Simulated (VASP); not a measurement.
A run of VASP 6.6.1 is set up as follows.

The input INCAR:

```
SYSTEM = Fe
PREC = Accurate ; ENCUT = 520
EDIFF = 1E-7 ; ISMEAR = -1
SIGMA = 0.06122561905347299 ; LREAL = .FALSE.
LASPH = .TRUE. ; NELM = 80
ALGO = Normal ; ISIF = 2
LWAVE = .FALSE. ; LCHARG = .FALSE.
GGA = PE ; NBANDS = 10
```

KPOINTS

```
Automatic mesh
0
G
  18 18 18
  0 0 0
```

The input POSCAR:

```
Fe
1.0
    0.0000000000      1.6898301359      1.6898301359
    1.6898301359      0.0000000000      1.6898301359
    1.6898301359      1.6898301359      0.0000000000
Fe
1
Direct
    0.0000000000      0.0000000000      0.0000000000
```

Potentials or basis: VASP PAW PBE potentials, release 64 (Fe).

Launch:

```bash
$ cat potpaw_PBE.64/Fe/POTCAR > POTCAR
$ mpirun -np 1 vasp_std > vasp.out
```

Question: Estimate the pressure.

Answer: 19.3 GPa.

Question: Estimate the band gap on the k mesh.

Answer: Zero (band 4 reaches 8.87 eV, above the bottom of band 5 at 6.71 eV).

Caveat: the run has no spin polarisation. Spin polarisation is off, so any magnetic state and its effect on volume and gap are missing.

The PBE single point behind this needed 27 s of wall time on one MPI rank of Intel Xeon 6975P-C. The host was shared with other jobs.
